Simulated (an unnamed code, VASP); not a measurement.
Be: VASP beside the unnamed code

The input INCAR:

```
PREC     = Accurate       # precision mode
ENCUT    = 520            # plane-wave cutoff, eV
EDIFF    = 1E-6           # SCF threshold, eV
ISMEAR   = 0              # smearing method
SIGMA    = 0.15           # smearing width, eV
LREAL    = F              # projectors in reciprocal space
LASPH    = T              # aspherical terms in the spheres
NELM     = 80             # most SCF steps
ALGO     = Fast           # electronic algorithm
ISIF     = 2              # what is computed and relaxed
LWAVE    = F              # write WAVECAR
LCHARG   = T              # write CHGCAR
GGA      = PE             # functional
LELF     = T              # ELF
LVHAR    = T            
NBANDS   = 15             # bands
```

KPOINTS

```
regular mesh
0
Gamma
  28 28 6
```

Contents of POSCAR:

```
Be
1.0
   -1.2502160087      1.2502160087     -1.2502160087
   -1.2502160087     -1.2502160087      1.2502160087
    0.0000000000      7.7095820392      7.2930100652
Be
6
Direct
   -0.0763569450      0.0763569450      0.9166500000
    0.4930597217      0.5069402783      0.0833166667
   -0.0208236117      0.0208236117      0.2499833333
    0.4652930550      0.5347069450      0.4166500000
   -0.0485902783      0.0485902783      0.5833166667
    0.4375263883      0.5624736117      0.7499833333
```

Input for the unnamed code:

```yaml
crystal:
  lattice:
    - [-1.2502160087, 1.2502160087, -1.2502160087]
    - [-1.2502160087, -1.2502160087, 1.2502160087]
    - [0.0, 7.7095820392, 7.2930100652]
  atoms:
    - { symbol: Be, position: [-0.076356945, 0.076356945, 0.91665] }
    - { symbol: Be, position: [0.4930597217, 0.5069402783, 0.0833166667] }
    - { symbol: Be, position: [-0.0208236117, 0.0208236117, 0.2499833333] }
    - { symbol: Be, position: [0.465293055, 0.534706945, 0.41665] }
    - { symbol: Be, position: [-0.0485902783, 0.0485902783, 0.5833166667] }
    - { symbol: Be, position: [0.4375263883, 0.5624736117, 0.7499833333] }
basis:
  ecutwfc: 420
kpoints:
  mp_grid: { grid: [28, 28, 6] }
hamiltonian:
  xc: pbe
scf:
  occupations: { method: gaussian, width: 0.15 }
output:
  forces: true
  stress: true
  eigenvalues: true
  write_density: true
  write_potential: true
  elf: true
  volumetric_format: npy
```

Alike in both runs: task single point; functional PBE; k mesh 28 × 28 × 6; occupations gaussian, width 0.15 eV; no spin polarisation.

|  | VASP | unnamed code |
| --- | --- | --- |
| version | VASP 6.6.1 | unnamed code |
| potentials or method | VASP PAW PBE potentials, release 64 (Be) | scalar-relativistic, plane waves, PAW |
| plane-wave cutoff (eV) | 520 | 420 |
| valence electrons in the cell | 12 | 12 |

```csv
,VASP,unnamed code,unnamed code less VASP
gap on the k mesh at the Fermi level (eV),none,none,-
pressure (GPa),0.3,0.2,-0.16
"traceless stress, the component that is largest in VASP (GPa)",1.76,1.75,-0.004
rms of the force components (eV/Å),0.023,0.023,-0.0002
```

Atom by atom the forces differ by 0.000 eV/Å (rms over components). A gap of «none» marks a metal or a gap that the smearing closes.

Time and hardware:

|  | VASP | unnamed code |
| --- | --- | --- |
| wall time | not given | 32 s |
| run on | 1 core | 2 threads |
| processor | Intel Xeon 8259CL | Arm Neoverse V1 |
| launch command | `mpirun -np 1 vasp_std > vasp.out` | `dft run input.yaml --threads 2 --pin off --max-ram 5120MiB --backend cpu --events-out ev --progress --plain --runs-dir out` |

Each run was timed once on a host shared with other jobs, which can slow it. A time includes anything else that the run computed. The unnamed code was a development build. These times show the scale of the cost.
